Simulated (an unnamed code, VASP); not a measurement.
**Ag: VASP beside the unnamed code**

```xyz
4
Lattice="2.9438 0.0000 0.0000 -1.4719 2.5494 0.0000 0.0000 0.0000 9.5565" Properties=species:S:1:pos:R:3 pbc="T T T"
Ag    0.0000    0.0000    0.0000
Ag    0.0000    1.6996    2.3891
Ag    0.0000    0.0000    4.7783
Ag    1.4719    0.8498    7.1674
```

Alike in both runs: functional PBE; k mesh 12 × 12 × 2; occupations gaussian, width 0.1 eV; no spin polarisation.

The unnamed code relaxed the structure, and its values are those at the end. VASP's run is a single point on that final structure, the one shown.

```csv
,VASP,unnamed code
version,VASP 6.6.1,unnamed code
potentials or method,"VASP PAW PBE potentials, release 64 (Ag)","scalar-relativistic, plane waves, PAW"
plane-wave cutoff (eV),520,420
valence electrons in the cell,44,76
```

VASP gave:

- gap on the k mesh at the Fermi level (eV): none
- pressure (GPa): -0.2

**Question.** Estimate the unnamed code's values.

**Answer.** gap on the k mesh at the Fermi level (eV): none; pressure (GPa): -0.1.

A gap of «none» marks a metal or a gap that the smearing closes. VASP's potentials hold 44 valence electrons a cell and the unnamed code's 76, so a difference there can come from the potentials and not from the codes.

Time and hardware:

- unnamed code: 21 s of wall time on 1 thread of an Arm Neoverse V2, started by `dft run input.yaml --threads 1 --pin off --max-ram 2560MiB --backend cpu --events-out ev --progress --plain --runs-dir out`.

Each time is that of a single run on a host shared with other jobs, which can slow it. The unnamed code's time covers its whole relaxation, of 5 steps. The unnamed code was a development build.
